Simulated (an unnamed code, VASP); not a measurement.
## Two plane-wave programs on In3TeMo3

```
In Te Mo
1.0
     9.17699    0.00000    0.00000
    -4.58849    7.94750    0.00000
     0.00000    0.00000    4.50036
In Te Mo
6 2 6
Cartesian
  -1.0400 7.7654 1.1251
  2.6565 4.9654 1.1251
  5.6284 0.1821 3.3753
  1.9319 2.9821 3.3753
  -1.6166 3.1642 1.1251
  6.2051 4.7833 3.3753
  0.0000 5.2983 3.3753
  4.5885 2.6492 1.1251
  7.6790 0.0138 1.1251
  5.3255 6.6434 1.1251
  0.7609 1.2904 1.1251
  -0.7370 1.3042 3.3753
  3.8276 6.6571 3.3753
  -3.0905 7.9337 3.3753
```

Alike in both runs: functional PBE; k mesh 6 × 6 × 8; occupations gaussian, width 0.1 eV; no spin polarisation.

The unnamed code relaxed the structure, and its values are those at the end. VASP's run is a single point on that final structure, the one shown.

```csv
,VASP,unnamed code
version,VASP 6.6.1,unnamed code
potentials or method,"VASP PAW PBE potentials, release 64 (In_d, Te, Mo_sv)","scalar-relativistic, plane waves, PAW"
plane-wave cutoff (eV),520,420
valence electrons in the cell,174,194
```

```tsv
	VASP	unnamed code	unnamed code less VASP
gap on the k mesh at the Fermi level (eV)	none	none	-
pressure (GPa)	0.1	0.0	-0.13
rms of the force components (eV/Å)	0.015	0.000	-0.0146
```

A gap of «none» marks a metal or a gap that the smearing closes. The functional is the same, so the differences come from potentials, cutoffs and numerics. VASP's potentials hold 174 valence electrons a cell and the unnamed code's 194, so a difference there can come from the potentials and not from the codes.

Neither program's run includes spin-orbit coupling.

How long it took:

- unnamed code: 8.1 min of wall time on 3 threads of an Arm Neoverse V2, started by `dft run input.yaml --threads 3 --pin off --max-ram 7680MiB --backend cpu --events-out ev --progress --plain --runs-dir out`.

Each run was timed once on a host shared with other jobs, which can slow it. The unnamed code's time covers its whole relaxation, of 10 steps. The unnamed code was a development build.
